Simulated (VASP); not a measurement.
# Hf2H5 (P-6m2) in VASP: relaxation of cell and atoms with PBE

Aim: the relaxation of cell and atoms of Hf2H5 with PBE.

Everything below comes from runs of VASP 6.6.1. Logs are shortened: lines on timing, memory, paths and dates and some standing lists are left out, and cuts for length are marked.

### 1 The cell of the first run

It takes space group P-6m2 (No. 187, hexagonal). Conventional cell: a = 3.861 Å, b = 3.861 Å, c = 5.971 Å, α = 90.00°, β = 90.00°, γ = 120.00°. Hf (site symmetry 3m) has 3 H at 1.52 Å within 2.0 Å. H (site symmetry mm2) has 2 H at 0.94 Å within 1.3 Å. Within 1.3 Å of H (site symmetry 3m) lie 1 H at 0.98 Å.

The cell was generated, and may not be a known phase.

### 2 Relaxation of cell and atoms, PBE

File INCAR:

```
  ALGO = Normal
  EDIFF = 1E-7
  EDIFFG = -0.08
  ENCUT = 500
  GGA = PE
  GGA_COMPAT = False
  IBRION = 2
  ISIF = 3
  ISMEAR = 0
  LASPH = True
  LCHARG = False
  LREAL = False
  LWAVE = False
  NELM = 120
  NELMIN = 4
  NSW = 36
  PREC = Accurate
  SIGMA = 0.2
```

File KPOINTS:

```
k-points
0
Gamma
  5 5 3
```

File POSCAR:

```
Hf2H5
1.0
    3.8612032700      0.0000000000      0.0000000000
   -1.9306016300      3.3439001200      0.0000000000
    0.0000000000      0.0000000000      5.9712588600
Hf H
2 5
Direct
    0.3333333300      0.6666666700      0.7385251100
    0.3333333300      0.6666666700      0.2614748900
    0.2522235900      0.7477764100      0.5000000000
    0.2522235900      0.5044471700      0.5000000000
    0.4955528300      0.7477764100      0.5000000000
    0.6666666700      0.3333333300      0.0824090200
    0.6666666700      0.3333333300      0.9175909800
```

Potentials or basis: VASP PAW PBE potentials, release 64 (Hf_pv, H).

On the command line:

```console
cat potpaw_PBE.64/Hf_pv/POTCAR potpaw_PBE.64/H/POTCAR > POTCAR
mpirun -np 1 vasp_std > vasp.out
```

OUTCAR:

```text
EDIFF = 1E-7
   EDIFFG = -0.08
   ENCUT = 500
   GGA = PE
   IBRION = 2
   ISIF = 3
   ISMEAR = 0
   LASPH = True
   LREAL = False
   NELM = 120
   NELMIN = 4
   NSW = 36
   PREC = Accurate

 ion  position               nearest neighbor table
   1  0.333  0.667  0.739-   3 1.52   4 1.52   5 1.52   2 2.85   2 3.12
   2  0.333  0.667  0.261-   3 1.52   4 1.52   5 1.52   1 2.85   1 3.12
   3  0.252  0.748  0.500-   1 1.52   2 1.52
   4  0.252  0.504  0.500-   1 1.52   2 1.52
   5  0.496  0.748  0.500-   1 1.52   2 1.52
   6  0.667  0.333  0.082-
   7  0.667  0.333  0.918-

  LATTYP: Found a hexagonal cell.
 ALAT       =     3.8612032700
 C/A-ratio  =     1.5464761740

  Lattice vectors:

 A1 = (   3.8612032700,   0.0000000000,   0.0000000000)
 A2 = (  -1.9306016300,   3.3439001200,   0.0000000000)
 A3 = (   0.0000000000,   0.0000000000,   5.9712588600)

Analysis of symmetry for initial positions (statically):
=====================================================================
 Subroutine PRICEL returns:
 Original cell was already a primitive cell.

 Routine SETGRP: Setting up the symmetry group for a
 hexagonal supercell.

 Subroutine GETGRP returns: Found 12 space group operations
 (whereof 12 operations were pure point group operations)
 out of a pool of 24 trial point group operations.

The static configuration has the point symmetry D_3h.

Analysis of symmetry for dynamics (positions and initial velocities):
=====================================================================
 Subroutine PRICEL returns:
 Original cell was already a primitive cell.

 Routine SETGRP: Setting up the symmetry group for a
 hexagonal supercell.

 Subroutine GETGRP returns: Found 12 space group operations
 (whereof 12 operations were pure point group operations)
 out of a pool of 24 trial point group operations.

The dynamic configuration has the point symmetry D_3h.

 Subroutine INISYM returns: Found 12 space group operations
 (whereof 12 operations are pure point group operations),
 and found     1 'primitive' translations

----------------------------------------------------------------------------------------

                                     Primitive cell

  volume of cell :      77.0978

  direct lattice vectors                    reciprocal lattice vectors
     3.861203270  0.000000000  0.000000000     0.258986624  0.149525997  0.000000000
    -1.930601630  3.343900120  0.000000000     0.000000000  0.299051994  0.000000000
     0.000000000  0.000000000  5.971258860     0.000000000  0.000000000  0.167468874

  length of vectors
     3.861203270  3.861203267  5.971258860     0.299051994  0.299051994  0.167468874

  position of ions in fractional coordinates (direct lattice)
     0.333333330  0.666666670  0.738525110
     0.333333330  0.666666670  0.261474890
     0.252223590  0.747776410  0.500000000
     0.252223590  0.504447170  0.500000000
     0.495552830  0.747776410  0.500000000
     0.666666670  0.333333330  0.082409020
     0.666666670  0.333333330  0.917590980

  ion indices of the primitive-cell ions
   primitive index   ion index
                 1           1
                 2           2
                 3           3
                 4           4
                 5           5
                 6           6
                 7           7

----------------------------------------------------------------------------------------

 KPOINTS: k-points

Automatic generation of k-mesh.
 Grid dimensions read from file:
 generate k-points for:    5    5    3

 Generating k-lattice:

  Cartesian coordinates                     Fractional coordinates (reciprocal lattice)
     0.051797325  0.029905199  0.000000000     0.200000000  0.000000000  0.000000000
     0.000000000  0.059810399  0.000000000     0.000000000  0.200000000  0.000000000
     0.000000000  0.000000000  0.055822958     0.000000000  0.000000000  0.333333333

  Length of vectors
     0.059810399  0.059810399  0.055822958

  Shift w.r.t. Gamma in fractional coordinates (k-lattice)
     0.000000000  0.000000000  0.000000000

 Subroutine IBZKPT returns following result:
 ===========================================

 Found     10 irreducible k-points:

 Following reciprocal coordinates:
            Coordinates               Weight
  0.000000  0.000000  0.000000      1.000000
  0.200000  0.000000  0.000000      6.000000
  0.400000  0.000000  0.000000      6.000000
  0.200000  0.200000  0.000000      6.000000
  0.400000  0.200000  0.000000      6.000000
  0.000000  0.000000  0.333333      2.000000
  0.200000  0.000000  0.333333     12.000000
  0.400000  0.000000  0.333333     12.000000
  0.200000  0.200000  0.333333     12.000000
  0.400000  0.200000  0.333333     12.000000
   k-points           NKPTS =     10   k-points in BZ     NKDIM =     10   number of bands    NBANDS=     16
   number of dos      NEDOS =    301   number of ions     NIONS =      7
   total plane-waves  NPLWV =  37632
   dimension x,y,z NGX =    28 NGY =   28 NGZ =   48
   dimension x,y,z NGXF=    56 NGYF=   56 NGZF=   96
   ions per type =               2   5
   NGX,Y,Z   is equivalent  to a cutoff of  12.06, 12.06, 13.36 a.u.
   NGXF,Y,Z  is equivalent  to a cutoff of  24.11, 24.11, 26.73 a.u.
 SYSTEM =  unknown system
   PREC   = accura    normal or accurate (medium, high low for compatibility)
   ISTART =      0    job   : 0-new  1-cont  2-samecut
   ICHARG =      2    charge: 1-file 2-atom 10-const
   ISPIN  =      1    spin polarized calculation?
   LNONCOLLINEAR =      F non collinear calculations
   LSORBIT =      F    spin-orbit coupling
   LASPH  =      T    aspherical Exc in radial PAW
   ENCUT  =  500.0 eV  36.75 Ry    6.06 a.u.   7.04  7.04 10.89*2*pi/ulx,y,z
   NELM   =    120;   NELMIN=  4; NELMDL= -5     # of ELM steps
   EDIFF  = 0.1E-06   stopping-criterion for ELM
   LREAL  =      F    real-space projection
   EDIFFG = -.8E-01   stopping-criterion for IOM
   NSW    =     36    number of steps for IOM
   IBRION =      2    ionic relax: 0-MD 1-quasi-New 2-CG
   NFREE  =      1    steps in history (QN), initial steepest desc. (CG)
   ISIF   =      3    stress and relaxation
   ISYM   =      2    0-nonsym 1-usesym 2-fastsym
   POTIM  = 0.5000    time-step for ionic-motion
   TEBEG  =    0.0;   TEEND  =   0.0 temperature during run
   PSTRESS=    0.0 pullay stress
   NELECT =      25.0000    total number of electrons
   NUPDOWN=      -1.0000    fix difference up-down
   EMIN   =  10.00;   EMAX   =-10.00  energy-range for DOS
   EFERMI =   0.00;   METHOD = LEGACY
   ISMEAR =     0;   SIGMA  =   0.20  broadening in eV -4-tet -1-fermi 0-gaus
   EFERMI_NEDOS =   21; number of points for ismear=-14 and -15
   IALGO  =     38    algorithm
   IMIX   =      4    mixing-type and parameters
     AMIX     =   0.40;   BMIX     =  1.00
     AMIX_MAG =   1.60;   BMIX_MAG =  1.00
  volume/ion in A,a.u.               =      11.01        74.33
  Fermi-wavevector in a.u.,A,eV,Ry     =   1.124711  2.125395 17.211023  1.264974
  Thomas-Fermi vector in A             =   2.261384
   LORBIT       =      0    0 simple, 1 ext, 2 COOP (PROOUT), +10 PAW based schemes
   GGA     = PE    functional components
   LHFCALC =     F    Hartree Fock is set to
   AEXX    =    0.0000 exact exchange contribution
   IVDW    =     0    specifies the selected vdW correction
   LEPSILON=     F    determine dielectric tensor
   LRPA    =     F    only Hartree local field effects (RPA)
 conjugate gradient relaxation of ions
 non-spin polarized calculation
 Gauss-broadening in eV      SIGMA  =   0.20
  energy-cutoff  :      500.00
  volume of cell :       77.10
 maximum number of plane-waves:      1973
   NGX = 15   NGY = 15   NGZ = 21

--------------------------------------- Ionic step        1  -------------------------------------------

 number of electron      25.0000000 magnetization

 Free energy of the ion-electron system (eV)
  ---------------------------------------------------
  ext. energy  EPLUGINS =         0.00000000
  ---------------------------------------------------
  free energy    TOTEN  =       -26.39545452 eV

  energy without entropy =      -26.33701917  energy(sigma->0) =      -26.36623684

------------------------ aborting loop because EDIFF is reached ----------------------------------------

  FORCE on cell =-STRESS in cart. coord.  units (eV):
  Direction    XX          YY          ZZ          XY          YZ          ZX
  --------------------------------------------------------------------------------------
  -------------------------------------------------------------------------------------
  Total        0.5042205      0.5042205     38.5982589      0.0000000      0.0000000      0.0000000
  in kB       10.4782608     10.4782608    802.1146284      0.0000000      0.0000000      0.0000000
  external PRESSURE =     274.3570500 kB  Pullay stress =       0.0000000 kB
[... 104 lines left out ...]
  FREE ENERGIE OF THE ION-ELECTRON SYSTEM (eV)
  ---------------------------------------------------
  free  energy   TOTEN  =       -29.2938781345 eV

  energy  without entropy=      -29.2023579481  energy(sigma->0) =      -29.24811804

 E-fermi :   2.4286     XC(G=0):  -9.7240

 val. band max:        2.3955168676   @ k =   0.4000   0.0000   0.3333
 cond. band min:       2.6039015076   @ k =   0.2000   0.0000   0.0000
 fundamental gap:      0.2083846400
 Fermi energy:         2.4286389032

 k-point     1 :       0.0000    0.0000    0.0000
  band No.  band energies     occupation
      1     -29.1108      2.00000
      2     -28.9309      2.00000
      3     -28.9309      2.00000
      4     -28.8794      2.00000
      5     -28.8794      2.00000
      6     -28.5773      2.00000
[... 8 lines left out ...]
     15       3.7892      0.00000
     16       3.7892      0.00000
[... 154 lines left out ...]
  band No.  band energies     occupation
      1     -29.0179      2.00000
      2     -29.0068      2.00000
      3     -28.9741      2.00000
      4     -28.9724      2.00000
      5     -28.9320      2.00000
      6     -28.6580      2.00000
[... 8 lines left out ...]
     15       3.6110      0.00000
     16       3.8790      0.00000

 E-fermi :   3.5188     XC(G=0): -10.4936

 val. band max:        3.5012648101   @ k =   0.2000   0.2000   0.3333
 cond. band min:       3.5428366892   @ k =   0.4000   0.0000   0.0000
 fundamental gap:      0.0415718791
 Fermi energy:         3.5187963407

 k-point     1 :       0.0000    0.0000    0.0000
  band No.  band energies     occupation
      1     -27.6492      2.00000
      2     -27.2052      2.00000
      3     -27.2052      2.00000
      4     -27.1527      2.00000
      5     -27.1527      2.00000
      6     -27.1364      2.00000
[... 8 lines left out ...]
     15       4.9337      0.00000
     16       4.9337      0.00000
[... 154 lines left out ...]
  band No.  band energies     occupation
      1     -27.5148      2.00000
      2     -27.4592      2.00000
      3     -27.4084      2.00000
      4     -27.3323      2.00000
      5     -27.2868      2.00000
      6     -27.1770      2.00000
[... 8 lines left out ...]
     15       5.0905      0.00000
     16       5.4458      0.00000

[... ionic steps 4 to 19 ...]

--------------------------------------- Ionic step       20  -------------------------------------------

 number of electron      24.9999996 magnetization

------------------------ aborting loop because EDIFF is reached ----------------------------------------

  FORCE on cell =-STRESS in cart. coord.  units (eV):
  Direction    XX          YY          ZZ          XY          YZ          ZX
  --------------------------------------------------------------------------------------
  -------------------------------------------------------------------------------------
  Total       -0.1922273     -0.1922273     -0.0609966     -0.0000000      0.0000000     -0.0000000
  in kB       -4.4091186     -4.4091186     -1.3990779     -0.0000000      0.0000000     -0.0000000
  external PRESSURE =      -3.4057717 kB  Pullay stress =       0.0000000 kB
[... 67 lines left out ...]
  energy  without entropy=      -36.1092000436  energy(sigma->0) =      -36.14063028

--------------------------------------- Ionic step       22  -------------------------------------------

 number of electron      24.9999996 magnetization

 Free energy of the ion-electron system (eV)
  ---------------------------------------------------
  ext. energy  EPLUGINS =         0.00000000
  ---------------------------------------------------
  free energy    TOTEN  =       -36.17254961 eV

  energy without entropy =      -36.10953141  energy(sigma->0) =      -36.14104051

 E-fermi :   3.1699     XC(G=0): -10.1884

 val. band max:        3.1002239769   @ k =   0.2000   0.0000   0.3333
 cond. band min:       3.2140716934   @ k =   0.4000   0.0000   0.0000
 fundamental gap:      0.1138477165
 Fermi energy:         3.1698574626

 k-point     1 :       0.0000    0.0000    0.0000
  band No.  band energies     occupation
      1     -28.1892      2.00000
      2     -27.7888      2.00000
      3     -27.7888      2.00000
      4     -27.7334      2.00000
      5     -27.7334      2.00000
      6     -27.6743      2.00000
[... 8 lines left out ...]
     15       4.3457      0.00000
     16       4.3457      0.00000
[... 203 lines left out ...]
  FREE ENERGIE OF THE ION-ELECTRON SYSTEM (eV)
  ---------------------------------------------------
  free  energy   TOTEN  =       -36.1725496125 eV

  energy  without entropy=      -36.1095314064  energy(sigma->0) =      -36.14104051

 reached required accuracy - stopping structural energy minimisation
```

Run time: 2.4 min. Hardware: 1 thread of Intel Xeon 8481C, shared host; peak memory 0.2 GiB.

Results:

* Free energy: -36.1725 eV
* Relaxed volume: 9.98 Å³/atom
* Relaxed cell: a = 3.536 Å, b = 3.536 Å, c = 6.449 Å, α = 90.00°, β = 90.00°, γ = 120.00°
* Space group after relaxing (to 0.1 Å): P-6m2 (No. 187)
* Energy gained by relaxing: 1396.7 meV/atom
* Ionic steps: 22
* Pressure after relaxing: 0.1 GPa
* Largest force after relaxing: 0.053 eV/Å
* Band gap on the k mesh: zero (an odd number of electrons rules out a gap without spin polarisation)

Forces on the atoms (eV/Å):
```
Hf   0.000  0.000  0.053
Hf   0.000  0.000 -0.053
H   -0.027  0.016  0.000
H    0.000 -0.031  0.000
H    0.027  0.016  0.000
H    0.000  0.000  0.050
H    0.000  0.000 -0.050
```

The path:
```tsv
step	energy change (eV)	largest force (eV/Å)	pressure (GPa)	volume (Å³)
1	0.0000	12.4027	27.44	77.10
2	-2.0978	4.4984	-11.46	98.29
3	-2.8984	4.0769	-12.79	95.41
4	-3.6151	3.8025	-13.43	92.84
5	-5.1844	2.7461	-9.15	84.95
6	-5.1221	3.1038	-4.94	82.73
7	-5.2082	2.4196	-7.95	84.20
8	-6.7217	1.9003	-8.52	79.14
9	-9.2106	1.1313	1.26	64.98
10	-9.2112	1.0028	4.63	63.25
11	-9.2255	1.0636	3.01	64.04
12	-9.4145	0.8633	1.11	65.84
13	-9.6423	0.4134	-3.37	71.38
14	-9.7606	0.3710	1.45	68.58
15	-9.7613	0.3951	1.87	68.36
16	-9.7042	1.1993	-2.06	69.65
17	-9.7721	0.1154	0.64	68.72
18	-9.7721	0.1023	0.67	68.71
19	-9.7761	0.0859	-0.14	69.62
20	-9.7763	0.0820	-0.34	69.85
21	-9.7766	0.1565	0.37	69.82
22	-9.7771	0.0527	0.06	69.83
```

Final structure:
```yaml
crystal:
  lattice:
    - [3.53593, 0.00000, 0.00000]
    - [-1.76796, 3.06220, 0.00000]
    - [0.00000, 0.00000, 6.44940]
  atoms:
    - { symbol: Hf, position: [0.33333, 0.66667, 0.73388] }
    - { symbol: Hf, position: [0.33333, 0.66667, 0.26612] }
    - { symbol: H, position: [0.15405, 0.84595, 0.50000] }
    - { symbol: H, position: [0.15405, 0.30811, 0.50000] }
    - { symbol: H, position: [0.69189, 0.84595, 0.50000] }
    - { symbol: H, position: [0.66667, 0.33333, 0.21126] }
    - { symbol: H, position: [0.66667, 0.33333, 0.78874] }
```

Caveat: the k points lie up to 0.41 Å⁻¹ apart in the final cell, too coarse for converged energies and pressures of a metal; spin-orbit coupling is left out, which moves the levels of the heavy elements; an odd number of electrons without spin polarisation forces a metal; a magnetic or distorted state may lie lower; the relaxation stopped at a loose force limit of 0.08 eV/Å, so its end isn't a converged minimum.

The gap in the log of VASP goes by the Fermi energy; the results here count the filled bands.